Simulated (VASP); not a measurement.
Input of a VASP 6.6.1 run:

Contents of INCAR:

```
PREC = Accurate
ENCUT = 500
EDIFF = 1E-6
ISMEAR = -1
SIGMA = 0.1
LREAL = False
LASPH = True
NELM = 120
ALGO = Normal
ISIF = 2
LWAVE = False
LCHARG = False
GGA = RE
NBANDS = 18
GGA_COMPAT = False
```

File KPOINTS:

```
Automatic mesh
0
Gamma
  13 13 12
```

Contents of POSCAR:

```
Au
1.0
   -2.9384284905      3.3449726789      1.3320553171
    3.3449726789     -2.9384284905      1.3320553171
    1.9258988248      1.9258988248     -0.5874688913
Au
2
Direct
    0.0075288316      0.9924711684      0.0000000000
    0.7424711684      0.2575288316      0.5000000000
```

Potentials or basis: VASP PAW PBE potentials, release 64 (Au).

The run is started by

```sh
$ cat potpaw_PBE.64/Au/POTCAR > POTCAR
$ mpirun -np 1 vasp_std > vasp.out
```

Estimate the band gap on the k mesh.

zero (bands 11 and 12 overlap by 5.51 eV).

Estimate the pressure.

21.2 GPa.

Predict the largest force.

0.114 eV/Å.

Forces in eV/Å, atoms in the order of the input:
```
Au   0.080 -0.080  0.000
Au  -0.080  0.080  0.000
```

Caveat: the cell stands under pressure; the PAW data sets were made with another functional, which shifts forces and pressure a little; spin-orbit coupling is left out, which moves the levels of the heavy elements.

Cost: the revPBE single point behind this (2 atoms in its input) needed 4.9 min of wall time on one MPI rank of virtual AMD Turin. The host was shared with other jobs, which can slow a run.
